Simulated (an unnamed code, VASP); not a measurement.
## Two plane-wave programs on RbNa26F27

```
Rb Na F
1.0
     0.00000    6.85768    6.85768
     6.85768    0.00000    6.85768
     6.85768    6.85768    0.00000
Rb Na F
1 26 27
Direct
  0.00000 0.00000 0.00000
  0.00000 0.00000 0.33333
  0.00000 0.00000 0.66667
  0.00000 0.33333 0.00000
  0.00000 0.33333 0.33333
  0.00000 0.33333 0.66667
  0.00000 0.66667 0.00000
  0.00000 0.66667 0.33333
  0.00000 0.66667 0.66667
  0.33333 0.00000 0.00000
  0.33333 0.00000 0.33333
  0.33333 0.00000 0.66667
  0.33333 0.33333 0.00000
  0.33333 0.33333 0.33333
  0.33333 0.33333 0.66667
  0.33333 0.66667 0.00000
  0.33333 0.66667 0.33333
  0.33333 0.66667 0.66667
  0.66667 0.00000 0.00000
  0.66667 0.00000 0.33333
  0.66667 0.00000 0.66667
  0.66667 0.33333 0.00000
  0.66667 0.33333 0.33333
  0.66667 0.33333 0.66667
  0.66667 0.66667 0.00000
  0.66667 0.66667 0.33333
  0.66667 0.66667 0.66667
  0.16667 0.16667 0.16667
  0.16667 0.16667 0.50000
  0.16667 0.16667 0.83333
  0.16667 0.50000 0.16667
  0.16667 0.50000 0.50000
  0.16667 0.50000 0.83333
  0.16667 0.83333 0.16667
  0.16667 0.83333 0.50000
  0.16667 0.83333 0.83333
  0.50000 0.16667 0.16667
  0.50000 0.16667 0.50000
  0.50000 0.16667 0.83333
  0.50000 0.50000 0.16667
  0.50000 0.50000 0.50000
  0.50000 0.50000 0.83333
  0.50000 0.83333 0.16667
  0.50000 0.83333 0.50000
  0.50000 0.83333 0.83333
  0.83333 0.16667 0.16667
  0.83333 0.16667 0.50000
  0.83333 0.16667 0.83333
  0.83333 0.50000 0.16667
  0.83333 0.50000 0.50000
  0.83333 0.50000 0.83333
  0.83333 0.83333 0.16667
  0.83333 0.83333 0.50000
  0.83333 0.83333 0.83333
```

Alike in both runs: task electric field gradients; functional PBE; k mesh 3 × 3 × 3; occupations fermi-dirac, width 0.01 eV; no spin polarisation.

|  | VASP | unnamed code |
| --- | --- | --- |
| version | VASP 6.6.1 | unnamed code |
| potentials or method | VASP PAW PBE potentials, release 64 (Rb_sv, Na_pv, F) | plane-wave PAW, scalar-relativistic |
| plane-wave cutoff (eV) | 520 | 420 |
| valence electrons in the cell | 380 | 432 |

|  | VASP | unnamed code | unnamed code less VASP |
| --- | --- | --- | --- |
| gap on the k mesh at the Fermi level (eV) | 5.79 | 5.80 | +0.018 |
| pressure (GPa) | 7.5 | 7.6 | +0.06 |
| rms of the force components (eV/Å) | 0.486 | 0.475 | -0.0111 |
| size of Vzz on the site where it differs most (V/Å²) | 32.5 | 32.0 | -0.51 |

Atom by atom the forces differ by 0.011 eV/Å (rms over components). With one functional, cell and mesh, what is left measures potentials, basis and numerics. VASP's potentials hold 380 valence electrons a cell and the unnamed code's 432, so a difference there can come from the potentials and not from the codes.

Time and hardware:

|  | VASP | unnamed code |
| --- | --- | --- |
| wall time | not given | 123 s |
| run on | 1 MPI rank | 1 thread |
| processor | Intel Xeon Platinum 8481C (Sapphire Rapids) | Arm Neoverse V1 |
| GPUs | 1 NVIDIA H100 GPU | none |
| launch command | `mpirun -np 1 vasp_std > vasp.out` | `dft run input.yaml --threads 1 --pin off --max-ram 3072MiB --backend cpu --events-out ev --progress --plain --runs-dir out` |

Each time is that of a single run on a shared host, so it is rough. A run may also have computed things that aren't shown. The unnamed code was a development build.
